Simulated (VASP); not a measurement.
# SnPbO2 (P1) in VASP: relaxation of cell and atoms with PBE

Aim: the relaxation of cell and atoms of SnPbO2 with PBE.

Everything below comes from runs of VASP 6.6.1. Logs are shortened: lines on timing, memory, paths and dates and some standing lists are left out, and cuts for length are marked.

## 1. The cell of the first run

The typed cell holds 8 atoms: a = 3.917 Å, b = 5.289 Å, c = 7.868 Å, α = 91.50°, β = 89.87°, γ = 89.67°.

## 2. Relaxation of cell and atoms, PBE

Input file INCAR:

```
SYSTEM = SnPbO2
PREC = Accurate
ENCUT = 600
EDIFF = 1E-6
ISMEAR = 0
SIGMA = 0.1
LREAL = .False.
LASPH = .True.
NELM = 60
ALGO = Normal
ISIF = 3
LWAVE = .False.
LCHARG = .False.
GGA = PE
IBRION = 2
NSW = 80
EDIFFG = -0.025
```

Input file KPOINTS:

```
regular mesh
0
Gamma
  4 4 2
  0 0 0
```

Input file POSCAR:

```
SnPbO2
1.0
    0.0044297549      3.9173865019      0.0114695868
   -0.0687300593      0.0151807975      5.2880702682
    7.8673593727      0.0088595097     -0.1038555952
Sn Pb O
2 2 4
Direct
    0.0212376817      0.2003683078      0.4946520069
    0.0016490540      0.2121968228      1.0065323849
    0.5012219609      0.7692486271      0.2517534284
    0.4981502182      0.7578478724      0.7563420631
    0.4805950011      0.0223069437      0.4963190523
    0.5086384306      0.0088789258      0.9988740198
    0.0151529337      0.0058920339      0.2412781709
    0.9733547199      0.0032604668      0.7542488737
```

Potentials or basis: VASP PAW PBE potentials, release 64 (Sn_d, Pb_d, O).

Started as:

```bash
> cat potpaw_PBE.64/Sn_d/POTCAR potpaw_PBE.64/Pb_d/POTCAR potpaw_PBE.64/O/POTCAR > POTCAR
> mpirun -np 1 vasp_std > vasp.out
```

OUTCAR:

```text
SYSTEM = SnPbO2
   PREC = Accurate
   ENCUT = 600
   EDIFF = 1E-6
   ISMEAR = 0
   LREAL = .False.
   LASPH = .True.
   NELM = 60
   ISIF = 3
   GGA = PE
   IBRION = 2
   NSW = 80
   EDIFFG = -0.025

 ion  position               nearest neighbor table
   1  0.021  0.200  0.495-   5 2.03   7 2.22   5 2.32   8 2.33   3 3.48   3 3.58   4 3.66   4 3.77

   2  0.002  0.212  0.007-   7 2.17   6 2.22   8 2.25   6 2.25   4 3.62   3 3.64   3 3.65   4 3.66

   3  0.501  0.769  0.252-   7 2.28   5 2.32   7 2.38   6 2.39   1 3.48   1 3.58   2 3.64   2 3.65
                             4 3.90   4 3.97
   4  0.498  0.758  0.756-   8 2.28   6 2.30   8 2.43   5 2.51   2 3.62   2 3.66   1 3.66   1 3.77
                             3 3.90   3 3.97
   5  0.481  0.022  0.496-   1 2.03   3 2.32   1 2.32   4 2.51
   6  0.509  0.009  0.999-   2 2.22   2 2.25   4 2.30   3 2.39
   7  0.015  0.006  0.241-   2 2.17   1 2.22   3 2.28   3 2.38
   8  0.973  0.003  0.754-   2 2.25   4 2.28   1 2.33   4 2.43

  LATTYP: Found a triclinic cell.
 ALAT       =     5.2885386865
 B/A-ratio  =     1.8142061601
 C/A-ratio  =     0.7407350176
 COS(alpha) =     0.0013689080
 COS(beta)  =     0.0057833923
 COS(gamma) =     0.5726827323

  Lattice vectors:

 A1 = (   0.0687300593,  -0.0151807975,  -5.2880702682)
 A2 = (   7.9360894320,  -0.0063212878,  -5.3919258634)
 A3 = (  -0.0044297549,  -3.9173865019,  -0.0114695868)

Analysis of symmetry for initial positions (statically):
=====================================================================
 Subroutine PRICEL returns:
 Original cell was already a primitive cell.

 Routine SETGRP: Setting up the symmetry group for a
 triclinic supercell.

 Subroutine GETGRP returns: Found  1 space group operations
 (whereof  1 operations were pure point group operations)
 out of a pool of  2 trial point group operations.

The static configuration has the point symmetry C_1 .

Analysis of symmetry for dynamics (positions and initial velocities):
=====================================================================
 Subroutine PRICEL returns:
 Original cell was already a primitive cell.

 Routine SETGRP: Setting up the symmetry group for a
 triclinic supercell.

 Subroutine GETGRP returns: Found  1 space group operations
 (whereof  1 operations were pure point group operations)
 out of a pool of  2 trial point group operations.

The dynamic configuration has the point symmetry C_1 .

 Subroutine INISYM returns: Found  1 space group operations
 (whereof  1 operations are pure point group operations),
 and found     1 'primitive' translations

----------------------------------------------------------------------------------------

                                     Primitive cell

  volume of cell :     162.9461

  direct lattice vectors                    reciprocal lattice vectors
     0.004429755  3.917386502  0.011469587    -0.000297192  0.255274726 -0.000736696
    -0.068730059  0.015180798  5.288070268     0.002497416 -0.000556598  0.189138957
     7.867359373  0.008859510 -0.103855595     0.127129437 -0.000148596  0.001652752

  length of vectors
     3.917405797  5.288538687  7.868049820     0.255275962  0.189156264  0.127140266

  position of ions in fractional coordinates (direct lattice)
     0.021237682  0.200368308  0.494652007
     0.001649054  0.212196823  0.006532385
     0.501221961  0.769248627  0.251753428
     0.498150218  0.757847872  0.756342063
     0.480595001  0.022306944  0.496319052
     0.508638431  0.008878926  0.998874020
     0.015152934  0.005892034  0.241278171
     0.973354720  0.003260467  0.754248874

  ion indices of the primitive-cell ions
   primitive index   ion index
                 1           1
                 2           2
                 3           3
                 4           4
                 5           5
                 6           6
                 7           7
                 8           8

----------------------------------------------------------------------------------------

 KPOINTS: regular mesh

Automatic generation of k-mesh.
 Grid dimensions read from file:
 generate k-points for:    4    4    2

 Generating k-lattice:

  Cartesian coordinates                     Fractional coordinates (reciprocal lattice)
    -0.000074298  0.063818682 -0.000184174     0.250000000  0.000000000  0.000000000
     0.000624354 -0.000139149  0.047284739    -0.000000000  0.250000000  0.000000000
     0.063564718 -0.000074298  0.000826376    -0.000000000  0.000000000  0.500000000

  Length of vectors
     0.063818991  0.047289066  0.063570133

  Shift w.r.t. Gamma in fractional coordinates (k-lattice)
     0.000000000  0.000000000  0.000000000

 Subroutine IBZKPT returns following result:
 ===========================================

 Found     20 irreducible k-points:

 Following reciprocal coordinates:
            Coordinates               Weight
  0.000000  0.000000  0.000000      1.000000
  0.250000 -0.000000 -0.000000      2.000000
  0.500000 -0.000000 -0.000000      1.000000
 -0.000000  0.250000  0.000000      2.000000
  0.250000  0.250000  0.000000      2.000000
  0.500000  0.250000  0.000000      2.000000
[... 12 lines left out ...]
  0.250000  0.500000  0.500000      2.000000
  0.500000  0.500000  0.500000      1.000000
   k-points           NKPTS =     20   k-points in BZ     NKDIM =     20   number of bands    NBANDS=     48
   number of dos      NEDOS =    301   number of ions     NIONS =      8
   total plane-waves  NPLWV =  86016
   dimension x,y,z NGX =    32 NGY =   42 NGZ =   64
   dimension x,y,z NGXF=    64 NGYF=   84 NGZF=  128
   ions per type =               2   2   4
   NGX,Y,Z   is equivalent  to a cutoff of  13.58, 13.20, 13.52 a.u.
   NGXF,Y,Z  is equivalent  to a cutoff of  27.16, 26.41, 27.05 a.u.
 SYSTEM =  SnPbO2
   PREC   = accura    normal or accurate (medium, high low for compatibility)
   ISTART =      0    job   : 0-new  1-cont  2-samecut
   ICHARG =      2    charge: 1-file 2-atom 10-const
   ISPIN  =      1    spin polarized calculation?
   LNONCOLLINEAR =      F non collinear calculations
   LSORBIT =      F    spin-orbit coupling
   LASPH  =      T    aspherical Exc in radial PAW
   ENCUT  =  600.0 eV  44.10 Ry    6.64 a.u.   7.82 10.56 15.71*2*pi/ulx,y,z
   NELM   =     60;   NELMIN=  2; NELMDL= -5     # of ELM steps
   EDIFF  = 0.1E-05   stopping-criterion for ELM
   LREAL  =      F    real-space projection
   EDIFFG = -.3E-01   stopping-criterion for IOM
   NSW    =     80    number of steps for IOM
   IBRION =      2    ionic relax: 0-MD 1-quasi-New 2-CG
   NFREE  =      1    steps in history (QN), initial steepest desc. (CG)
   ISIF   =      3    stress and relaxation
   ISYM   =      2    0-nonsym 1-usesym 2-fastsym
   POTIM  = 0.5000    time-step for ionic-motion
   TEBEG  =    0.0;   TEEND  =   0.0 temperature during run
   PSTRESS=    0.0 pullay stress
   NELECT =      80.0000    total number of electrons
   NUPDOWN=      -1.0000    fix difference up-down
   EMIN   =  10.00;   EMAX   =-10.00  energy-range for DOS
   EFERMI =   0.00;   METHOD = LEGACY
   ISMEAR =     0;   SIGMA  =   0.10  broadening in eV -4-tet -1-fermi 0-gaus
   EFERMI_NEDOS =   21; number of points for ismear=-14 and -15
   IALGO  =     38    algorithm
   IMIX   =      4    mixing-type and parameters
     AMIX     =   0.40;   BMIX     =  1.00
     AMIX_MAG =   1.60;   BMIX_MAG =  1.00
  volume/ion in A,a.u.               =      20.37       137.45
  Fermi-wavevector in a.u.,A,eV,Ry     =   1.291487  2.440557 22.693701  1.667940
  Thomas-Fermi vector in A             =   2.423254
   LORBIT       =      0    0 simple, 1 ext, 2 COOP (PROOUT), +10 PAW based schemes
   GGA     = PE    functional components
   LHFCALC =     F    Hartree Fock is set to
   AEXX    =    0.0000 exact exchange contribution
   IVDW    =     0    specifies the selected vdW correction
   LEPSILON=     F    determine dielectric tensor
   LRPA    =     F    only Hartree local field effects (RPA)
 conjugate gradient relaxation of ions
 non-spin polarized calculation
 Gauss-broadening in eV      SIGMA  =   0.10
  energy-cutoff  :      600.00
  volume of cell :      162.95
 maximum number of plane-waves:      5458
   NGX = 15   NGY = 21   NGZ = 31

--------------------------------------- Ionic step        1  -------------------------------------------

 number of electron      79.9999999 magnetization

 Free energy of the ion-electron system (eV)
  ---------------------------------------------------
  ext. energy  EPLUGINS =         0.00000000
  ---------------------------------------------------
  free energy    TOTEN  =       -44.02029083 eV

  energy without entropy =      -44.02029083  energy(sigma->0) =      -44.02029083

------------------------ aborting loop because EDIFF is reached ----------------------------------------

  FORCE on cell =-STRESS in cart. coord.  units (eV):
  Direction    XX          YY          ZZ          XY          YZ          ZX
  --------------------------------------------------------------------------------------
  -------------------------------------------------------------------------------------
  Total        1.3808628      4.1280843      1.8938612     -0.2402165     -1.2113979      1.1333253
  in kB       13.5774193     40.5896473     18.6215086     -2.3619435    -11.9111454     11.1434915
  external PRESSURE =      24.2628584 kB  Pullay stress =       0.0000000 kB
[... 107 lines left out ...]
  FREE ENERGIE OF THE ION-ELECTRON SYSTEM (eV)
  ---------------------------------------------------
  free  energy   TOTEN  =       -44.2268422018 eV

  energy  without entropy=      -44.2268422018  energy(sigma->0) =      -44.22684220

[... ionic steps 4 to 11 ...]

--------------------------------------- Ionic step       12  -------------------------------------------

 number of electron      79.9999975 magnetization

------------------------ aborting loop because EDIFF is reached ----------------------------------------

  FORCE on cell =-STRESS in cart. coord.  units (eV):
  Direction    XX          YY          ZZ          XY          YZ          ZX
  --------------------------------------------------------------------------------------
  -------------------------------------------------------------------------------------
  Total       -0.0245325     -0.0228529     -0.1426945     -0.0040095      0.0174915      0.0200300
  in kB       -0.2400126     -0.2235809     -1.3960481     -0.0392265      0.1711281      0.1959633
  external PRESSURE =      -0.6198805 kB  Pullay stress =       0.0000000 kB
[... 69 lines left out ...]
  energy  without entropy=      -44.3276006987  energy(sigma->0) =      -44.32760070

--------------------------------------- Ionic step       14  -------------------------------------------

 number of electron      79.9999971 magnetization

 Free energy of the ion-electron system (eV)
  ---------------------------------------------------
  ext. energy  EPLUGINS =         0.00000000
  ---------------------------------------------------
  free energy    TOTEN  =       -44.32802106 eV

  energy without entropy =      -44.32802106  energy(sigma->0) =      -44.32802106

 E-fermi :   5.5517     XC(G=0):  -9.5537

 val. band max:        5.0592669408   @ k =   0.0000   0.0000   0.0000
 cond. band min:       6.1348134153   @ k =   0.5000  -0.0000  -0.0000
 fundamental gap:      1.0755464745
 Fermi energy:         5.5516579919

 k-point     1 :       0.0000    0.0000    0.0000
  band No.  band energies     occupation
      1     -15.9585      2.00000
      2     -15.8685      2.00000
      3     -15.8637      2.00000
      4     -15.7184      2.00000
      5     -15.7177      2.00000
      6     -15.7168      2.00000
[... 1044 lines left out ...]
  FREE ENERGIE OF THE ION-ELECTRON SYSTEM (eV)
  ---------------------------------------------------
  free  energy   TOTEN  =       -44.3280210604 eV

  energy  without entropy=      -44.3280210604  energy(sigma->0) =      -44.32802106

 reached required accuracy - stopping structural energy minimisation
```

Wall time 14 min (1 thread of Intel Xeon 6975P-C (Granite Rapids), shared host); peak memory 0.39 GiB.

What came out:

| Item | Value |
| --- | --- |
| Free energy | -44.3280 eV |
| Relaxed volume | 20.40 Å³/atom |
| Relaxed cell | a = 3.965 Å, b = 5.245 Å, c = 7.850 Å, α = 89.99°, β = 90.01°, γ = 90.14° |
| Space group after relaxing (to 0.05 Å) | P4mm (No. 99) |
| Energy gained by relaxing | 38.5 meV/atom |
| Ionic steps | 14 |
| Pressure after relaxing | -0.1 GPa |
| Largest force after relaxing | 0.025 eV/Å |
| Band gap on the k mesh | 1.08 eV, indirect (least direct gap 2.04 eV) |

Forces on the atoms (eV/Å):
```
Sn  -0.001 -0.010 -0.014
Sn   0.004  0.008  0.000
Pb   0.007  0.010 -0.008
Pb   0.004 -0.009  0.005
O   -0.006  0.014  0.013
O   -0.001 -0.023 -0.008
O   -0.006 -0.011  0.016
O   -0.001  0.021 -0.003
```

Step by step:
| step | energy change (eV) | largest force (eV/Å) | pressure (GPa) | volume (Å³) |
| --- | --- | --- | --- | --- |
| 1 | 0.0000 | 1.8905 | 2.43 | 162.95 |
| 2 | -0.1907 | 0.7369 | -2.87 | 170.30 |
| 3 | -0.2066 | 0.6004 | -1.83 | 168.51 |
| 4 | -0.2844 | 0.3291 | 0.12 | 164.68 |
| 5 | -0.2860 | 0.2908 | 0.47 | 164.07 |
| 6 | -0.3007 | 0.1252 | -0.01 | 164.51 |
| 7 | -0.3020 | 0.1369 | -0.20 | 164.69 |
| 8 | -0.3050 | 0.1039 | 0.03 | 164.09 |
| 9 | -0.3053 | 0.1088 | 0.16 | 163.80 |
| 10 | -0.3062 | 0.0614 | -0.15 | 164.07 |
| 11 | -0.3062 | 0.0600 | -0.11 | 164.04 |
| 12 | -0.3069 | 0.0367 | -0.06 | 163.76 |
| 13 | -0.3073 | 0.0492 | 0.03 | 163.33 |
| 14 | -0.3077 | 0.0245 | -0.06 | 163.24 |

Final structure:
```
Sn Pb O
1.0
    -0.00049    3.96513   -0.00451
     0.00109   -0.00645    5.24451
     7.84982   -0.00018   -0.00045
Sn Pb O
2 2 4
Direct
  0.00091 0.21187 0.49997
  0.00040 0.21229 0.99997
  0.49894 0.76023 0.24969
  0.49954 0.76015 0.75008
  0.49954 0.01028 0.50012
  0.50070 0.01156 0.00000
  0.00041 0.00655 0.25004
  0.99956 0.00707 0.75012
```

Caveat: spin-orbit coupling is left out, which moves the levels of the heavy elements. A k mesh can miss the band edges.
